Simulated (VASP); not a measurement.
# Se (P3_121) in VASP: further runs

The runs below take Se through relaxation of shape and atoms at fixed volume, with PBEsol.

All numbers are computed with VASP 6.6.1; they aren't measurements. Logs are shortened: lines on timing, memory, paths and dates and some standing lists are left out, and cuts for length are marked.

## (1) The cell of the first run

The structure is trigonal, space group P3_121 (No. 152). Conventional cell: a = 3.934 Å, b = 3.934 Å, c = 5.078 Å, α = 90.00°, β = 90.00°, γ = 120.00°. Se (site symmetry 2) has 6 Se at 2.42 to 3.09 Å within 3.2 Å.

## (2) Relaxation of shape and atoms at fixed volume, PBEsol (22.68 Å³/atom)

INCAR

```
SYSTEM = Se
PREC     = Accurate       ! precision mode
ENCUT    = 600            ! plane-wave cutoff, eV
EDIFF    = 1E-7           ! SCF threshold, eV
ISMEAR   = 0              ! smearing method
SIGMA    = 0.02           ! smearing width, eV
LREAL    = .FALSE.        ! projectors in reciprocal space
LASPH    = .TRUE.         ! aspherical terms in the spheres
NELM     = 80             ! most SCF steps
ALGO     = Normal         ! electronic algorithm
ISIF     = 4              ! what is computed and relaxed
LWAVE    = .FALSE.        ! write WAVECAR
LCHARG   = .FALSE.        ! write CHGCAR
GGA      = PS             ! functional
IBRION   = 2              ! ionic algorithm
NSW      = 50             ! ionic steps
EDIFFG   = -0.01          ! ionic threshold
```

KPOINTS

```
Automatic mesh
0
G
  12 12 8
  0 0 0
```

POSCAR

```
Se
1.0
    3.9336355725      0.0000000000      0.0000000000
   -1.9668177862      3.4066283350      0.0000000000
    0.0000000000      0.0000000000      5.0783169025
Se
3
Direct
    0.2534650967      0.0000000000      0.3333333333
    0.0000000000      0.2534650967      0.6666666667
    0.7465349033      0.7465349033      0.0000000000
```

Potentials or basis: VASP PAW PBE potentials, release 64 (Se).

Started as:

```bash
$ cat potpaw_PBE.64/Se/POTCAR > POTCAR
$ mpirun -np 1 vasp_std > vasp.out
```

OUTCAR:

```text
SYSTEM = Se
   PREC = Accurate
   ENCUT = 600
   EDIFF = 1E-7
   ISMEAR = 0
   LREAL = .FALSE.
   LASPH = .TRUE.
   NELM = 80
   ISIF = 4
   GGA = PS
   IBRION = 2
   NSW = 50
   EDIFFG = -0.01

 ion  position               nearest neighbor table
   1  0.253  0.000  0.333-   3 2.42   2 2.42
   2  0.000  0.253  0.667-   3 2.42   1 2.42
   3  0.747  0.747  0.000-   2 2.42   1 2.42

  LATTYP: Found a hexagonal cell.
 ALAT       =     3.9336355725
 C/A-ratio  =     1.2909983167

  Lattice vectors:

 A1 = (   3.9336355725,   0.0000000000,   0.0000000000)
 A2 = (  -1.9668177862,   3.4066283350,   0.0000000000)
 A3 = (   0.0000000000,   0.0000000000,   5.0783169025)

Analysis of symmetry for initial positions (statically):
=====================================================================
 Subroutine PRICEL returns:
 Original cell was already a primitive cell.

 Routine SETGRP: Setting up the symmetry group for a
 hexagonal supercell.

 Subroutine GETGRP returns: Found  6 space group operations
 (whereof  2 operations were pure point group operations)
 out of a pool of 24 trial point group operations.

The static configuration has the point symmetry C_2 .
 The point group associated with its full space group is D_3 .

Analysis of symmetry for dynamics (positions and initial velocities):
=====================================================================
 Subroutine PRICEL returns:
 Original cell was already a primitive cell.

 Routine SETGRP: Setting up the symmetry group for a
 hexagonal supercell.

 Subroutine GETGRP returns: Found  6 space group operations
 (whereof  2 operations were pure point group operations)
 out of a pool of 24 trial point group operations.

The dynamic configuration has the point symmetry C_2 .
 The point group associated with its full space group is D_3 .

 Subroutine INISYM returns: Found  6 space group operations
 (whereof  2 operations are pure point group operations),
 and found     1 'primitive' translations

----------------------------------------------------------------------------------------

                                     Primitive cell

  volume of cell :      68.0517

  direct lattice vectors                    reciprocal lattice vectors
     3.933635573  0.000000000  0.000000000     0.254217754  0.146772689  0.000000000
    -1.966817786  3.406628335  0.000000000     0.000000000  0.293545377  0.000000000
     0.000000000  0.000000000  5.078316903     0.000000000  0.000000000  0.196915635

  length of vectors
     3.933635573  3.933635572  5.078316903     0.293545377  0.293545377  0.196915635

  position of ions in fractional coordinates (direct lattice)
     0.253465097  0.000000000  0.333333333
     1.000000000  0.253465097  0.666666667
     0.746534903  0.746534903  0.000000000

  ion indices of the primitive-cell ions
   primitive index   ion index
                 1           1
                 2           2
                 3           3

----------------------------------------------------------------------------------------

 KPOINTS: Automatic mesh

Automatic generation of k-mesh.
 Grid dimensions read from file:
 generate k-points for:   12   12    8

 Generating k-lattice:

  Cartesian coordinates                     Fractional coordinates (reciprocal lattice)
     0.021184813  0.012231057  0.000000000     0.083333333  0.000000000  0.000000000
     0.000000000  0.024462115  0.000000000     0.000000000  0.083333333  0.000000000
     0.000000000  0.000000000  0.024614454     0.000000000  0.000000000  0.125000000

  Length of vectors
     0.024462115  0.024462115  0.024614454

  Shift w.r.t. Gamma in fractional coordinates (k-lattice)
     0.000000000  0.000000000  0.000000000

 Subroutine IBZKPT returns following result:
 ===========================================

 Found    131 irreducible k-points:

 Following reciprocal coordinates:
            Coordinates               Weight
  0.000000  0.000000  0.000000      1.000000
  0.083333 -0.000000  0.000000      6.000000
  0.166667 -0.000000  0.000000      6.000000
  0.250000  0.000000  0.000000      6.000000
  0.333333  0.000000  0.000000      6.000000
  0.416667  0.000000  0.000000      6.000000
[... 16 lines left out ...]
  0.166667 -0.000000  0.125000      6.000000
  0.000000  0.166667  0.125000      6.000000
 [... further k-points ...]
   k-points           NKPTS =    131   k-points in BZ     NKDIM =    131   number of bands    NBANDS=     13
   number of dos      NEDOS =    301   number of ions     NIONS =      3
   total plane-waves  NPLWV =  43008
   dimension x,y,z NGX =    32 NGY =   32 NGZ =   42
   dimension x,y,z NGXF=    64 NGYF=   64 NGZF=   84
   ions per type =               3
   NGX,Y,Z   is equivalent  to a cutoff of  13.52, 13.52, 13.75 a.u.
   NGXF,Y,Z  is equivalent  to a cutoff of  27.05, 27.05, 27.50 a.u.
 SYSTEM =  Se
   PREC   = accura    normal or accurate (medium, high low for compatibility)
   ISTART =      0    job   : 0-new  1-cont  2-samecut
   ICHARG =      2    charge: 1-file 2-atom 10-const
   ISPIN  =      1    spin polarized calculation?
   LNONCOLLINEAR =      F non collinear calculations
   LSORBIT =      F    spin-orbit coupling
   LASPH  =      T    aspherical Exc in radial PAW
   ENCUT  =  600.0 eV  44.10 Ry    6.64 a.u.   7.86  7.86 10.14*2*pi/ulx,y,z
   NELM   =     80;   NELMIN=  2; NELMDL= -5     # of ELM steps
   EDIFF  = 0.1E-06   stopping-criterion for ELM
   LREAL  =      F    real-space projection
   EDIFFG = -.1E-01   stopping-criterion for IOM
   NSW    =     50    number of steps for IOM
   IBRION =      2    ionic relax: 0-MD 1-quasi-New 2-CG
   NFREE  =      1    steps in history (QN), initial steepest desc. (CG)
   ISIF   =      4    stress and relaxation
   ISYM   =      2    0-nonsym 1-usesym 2-fastsym
   POTIM  = 0.5000    time-step for ionic-motion
   TEBEG  =    0.0;   TEEND  =   0.0 temperature during run
   PSTRESS=    0.0 pullay stress
   NELECT =      18.0000    total number of electrons
   NUPDOWN=      -1.0000    fix difference up-down
   EMIN   =  10.00;   EMAX   =-10.00  energy-range for DOS
   EFERMI =   0.00;   METHOD = LEGACY
   ISMEAR =     0;   SIGMA  =   0.02  broadening in eV -4-tet -1-fermi 0-gaus
   EFERMI_NEDOS =   21; number of points for ismear=-14 and -15
   IALGO  =     38    algorithm
   IMIX   =      4    mixing-type and parameters
     AMIX     =   0.40;   BMIX     =  1.00
     AMIX_MAG =   1.60;   BMIX_MAG =  1.00
  volume/ion in A,a.u.               =      22.68       153.08
  Fermi-wavevector in a.u.,A,eV,Ry     =   1.050879  1.985874 15.025553  1.104347
  Thomas-Fermi vector in A             =   2.185900
   LORBIT       =      0    0 simple, 1 ext, 2 COOP (PROOUT), +10 PAW based schemes
   GGA     = PS    functional components
   LHFCALC =     F    Hartree Fock is set to
   AEXX    =    0.0000 exact exchange contribution
   IVDW    =     0    specifies the selected vdW correction
   LEPSILON=     F    determine dielectric tensor
   LRPA    =     F    only Hartree local field effects (RPA)
 conjugate gradient relaxation of ions
 non-spin polarized calculation
 Gauss-broadening in eV      SIGMA  =   0.02
  energy-cutoff  :      600.00
  volume of cell :       68.05
 maximum number of plane-waves:      2290
   NGX = 15   NGY = 15   NGZ = 21

--------------------------------------- Ionic step        1  -------------------------------------------

 number of electron      18.0000000 magnetization

 Free energy of the ion-electron system (eV)
  ---------------------------------------------------
  ext. energy  EPLUGINS =         0.00000000
  ---------------------------------------------------
  free energy    TOTEN  =       -11.52608407 eV

  energy without entropy =      -11.52608407  energy(sigma->0) =      -11.52608407

------------------------ aborting loop because EDIFF is reached ----------------------------------------

  FORCE on cell =-STRESS in cart. coord.  units (eV):
  Direction    XX          YY          ZZ          XY          YZ          ZX
  --------------------------------------------------------------------------------------
  -------------------------------------------------------------------------------------
  Total        1.3050367      1.3050367      1.8426463      0.0000000      0.0000000     -0.0000000
  in kB       30.7251939     30.7251939     43.3824302      0.0000000      0.0000000     -0.0000000
  external PRESSURE =      34.9442727 kB  Pullay stress =       0.0000000 kB
[... 96 lines left out ...]
  energy  without entropy=      -11.5387734119  energy(sigma->0) =      -11.53877341

--------------------------------------- Ionic step        4  -------------------------------------------

 number of electron      18.0000001 magnetization

 Free energy of the ion-electron system (eV)
  ---------------------------------------------------
  ext. energy  EPLUGINS =         0.00000000
  ---------------------------------------------------
  free energy    TOTEN  =       -11.53878788 eV

  energy without entropy =      -11.53878788  energy(sigma->0) =      -11.53878788

 E-fermi :   4.6199     XC(G=0):  -9.9958

 val. band max:        4.5010706870   @ k =   0.3333   0.3333   0.5000
 cond. band min:       4.7348106500   @ k =   0.3333   0.3333   0.5000
 fundamental gap:      0.2337399630
 Fermi energy:         4.6199181838

 k-point     1 :       0.0000    0.0000    0.0000
  band No.  band energies     occupation
      1     -11.9431      2.00000
      2      -7.7224      2.00000
      3      -7.7224      2.00000
      4       0.7471      2.00000
      5       1.1189      2.00000
      6       1.1189      2.00000
      7       2.4861      2.00000
      8       2.4861      2.00000
      9       3.6928      2.00000
     10       5.7943      0.00000
     11       5.7943      0.00000
     12       6.5032      0.00000
     13      10.6393      0.00000
[... 353 lines left out ...]
 k-point    24 :       0.0000    0.1667    0.1250
  band No.  band energies     occupation
      1     -11.6437      2.00000
      2      -8.5641      2.00000
      3      -6.8816      2.00000
      4      -0.4542      2.00000
      5      -0.0233      2.00000
      6       0.8602      2.00000
      7       3.0421      2.00000
      8       3.4687      2.00000
      9       3.8629      2.00000
     10       5.3021      0.00000
     11       5.5280      0.00000
     12       6.2427      0.00000
     13       9.5830      0.00000

 [... further k-points ...]
[... 5 lines left out ...]
  --------------------------------------------------------------------------------------
  -------------------------------------------------------------------------------------
  Total        0.7708950      0.7708950      0.8141904      0.0000000      0.0000000     -0.0000000
  in kB       18.1496043     18.1496043     19.1689312      0.0000000      0.0000000     -0.0000000
  external PRESSURE =      18.4893799 kB  Pullay stress =       0.0000000 kB
[... 18 lines left out ...]
  FREE ENERGIE OF THE ION-ELECTRON SYSTEM (eV)
  ---------------------------------------------------
  free  energy   TOTEN  =       -11.5387878843 eV

  energy  without entropy=      -11.5387878843  energy(sigma->0) =      -11.53878788

 reached required accuracy - stopping structural energy minimisation
```

It took 2 min on 1 thread of AMD EPYC 9R45 (Zen 5), shared host; peak memory 0.25 GiB.

What came out:

| Property | Result |
| --- | --- |
| Free energy | -11.5388 eV |
| Energy gained by relaxing | 4.2 meV/atom |
| Ionic steps | 4 |
| Pressure after relaxing | 1.8 GPa |
| Largest force after relaxing | 0.007 eV/Å |
| Band gap on the k mesh | 0.23 eV |

Forces on the atoms (eV/Å):
```
Se  -0.007  0.000  0.000
Se   0.003 -0.006  0.000
Se   0.003  0.006  0.000
```

Stress tensor (GPa, compression positive):
```
1.81 0.00 0.00
0.00 1.81 0.00
0.00 0.00 1.92
```

The path:
```tsv
step	energy change (eV)	largest force (eV/Å)	pressure (GPa)	volume (Å³)
1	0.0000	0.2608	3.49	68.05
2	-0.0095	0.1212	2.66	68.05
3	-0.0127	0.0148	1.80	68.05
4	-0.0127	0.0070	1.85	68.05
```

Final structure:
```yaml
crystal:
  lattice:
    - [3.91049, 0.00000, 0.00000]
    - [-1.95524, 3.38658, 0.00000]
    - [0.00000, 0.00000, 5.13862]
  atoms:
    - { symbol: Se, position: [0.26004, 0.00000, 0.33333] }
    - { symbol: Se, position: [0.00000, 0.26004, 0.66667] }
    - { symbol: Se, position: [0.73996, 0.73996, 0.00000] }
```

Levels at points of the mesh, in eV from the valence-band top:
| k point | band 6 | band 7 | band 8 | band 9 | band 10 | band 11 | band 12 | band 13 |
| --- | --- | --- | --- | --- | --- | --- | --- | --- |
| (0.00, 0.00, 0.00) | -3.38 | -2.02 | -2.02 | -0.81 | 1.29 | 1.29 | 2.00 | 6.14 |
| (0.50, 0.00, 0.00) | -4.24 | -4.19 | -1.42 | -1.01 | 1.14 | 1.29 | 3.73 | 4.38 |
| (0.00, 0.00, 0.50) | -3.19 | -1.57 | -1.31 | -1.31 | 0.67 | 0.68 | 0.68 | 5.09 |
| (0.50, 0.00, 0.50) | -4.45 | -2.88 | -2.42 | -0.24 | 1.01 | 2.35 | 3.04 | 5.65 |

Caveat: the PAW data sets were made with another functional, which shifts forces and pressure a little.

## (3) Relaxation of shape and atoms at fixed volume, PBEsol (23.41 Å³/atom)

This run uses another cell than the first one, of 23.41 Å³/atom.

INCAR

```
ALGO = Normal ; EDIFF = 1E-6
EDIFFG = -0.01 ; ENCUT = 600
GGA = PS ; IBRION = 2
ISIF = 4 ; ISMEAR = 0
LASPH = T ; LCHARG = F
LREAL = F ; LWAVE = F
NELM = 60 ; NSW = 50
PREC = Accurate ; SIGMA = 0.02
```

KPOINTS

```
k-points
0
Gamma
  12 12 8
```

POSCAR

```
Se
1.0
    4.0006905882      0.0000000000      0.0000000000
   -2.0003452941      3.4646996821      0.0000000000
    0.0000000000      0.0000000000      5.0661960936
Se
3
Direct
    0.2486417164      0.0000000000      0.3333333333
    0.0000000000      0.2486417164      0.6666666667
    0.7513582836      0.7513582836      0.0000000000
```

Potentials or basis: VASP PAW PBE potentials, release 64 (Se).

Started as:

```bash
$ cat potpaw_PBE.64/Se/POTCAR > POTCAR
$ mpirun -np 1 vasp_std > vasp.out
```

Run time: 2.4 min. Hardware: 1 thread of AMD EPYC 9R45 (Zen 5), shared host; peak memory 0.25 GiB.

Results (log left out):

| Property | Result |
| --- | --- |
| Free energy | -11.5563 eV |
| Energy gained by relaxing | 4.1 meV/atom |
| Ionic steps | 7 |
| Pressure after relaxing | 0.8 GPa |
| Largest force after relaxing | 0.004 eV/Å |
| Band gap on the k mesh | 0.32 eV |

Forces in eV/Å, atoms in the order of the input:
```
Se   0.004  0.000  0.000
Se  -0.002  0.003  0.000
Se  -0.002 -0.003  0.000
```

The path:
```
step  energy change (eV)  largest force (eV/Å)  pressure (GPa)  volume (Å³)
   1              0.0000                0.2604            2.40        70.22
   2             -0.0094                0.1134            1.55        70.22
   3             -0.0121                0.0304            0.67        70.22
   4             -0.0122                0.0129            0.77        70.22
   5             -0.0122                0.0084            0.81        70.22
   6             -0.0123                0.0040            0.80        70.22
   7             -0.0123                0.0039            0.79        70.22
```

Final structure:
```
Se
1.0
     3.97270    0.00000    0.00000
    -1.98635    3.44046    0.00000
     0.00000    0.00000    5.13783
Se
3
Direct
  0.25433 0.00000 0.33333
  0.00000 0.25433 0.66667
  0.74567 0.74567 0.00000
```

Levels at points of the mesh, in eV from the valence-band top:
```
           k point  band 5  band 6  band 7  band 8  band 9  band 10  band 11  band 12  band 13
(0.00, 0.00, 0.00)   -3.42   -3.42   -1.95   -1.95   -0.67     1.35     1.35     2.01     6.19
(0.50, 0.00, 0.00)   -5.20   -4.05   -3.92   -1.46   -1.01     1.27     1.47     3.99     4.33
(0.00, 0.00, 0.50)   -3.15   -3.15   -1.49   -1.34   -1.34     0.78     0.78     0.78     5.29
(0.50, 0.00, 0.50)   -4.46   -4.37   -2.68   -2.21   -0.17     1.14     2.39     2.99     5.77
```

Caveat: the PAW data sets were made with another functional, which shifts forces and pressure a little. A k mesh can miss the band edges.
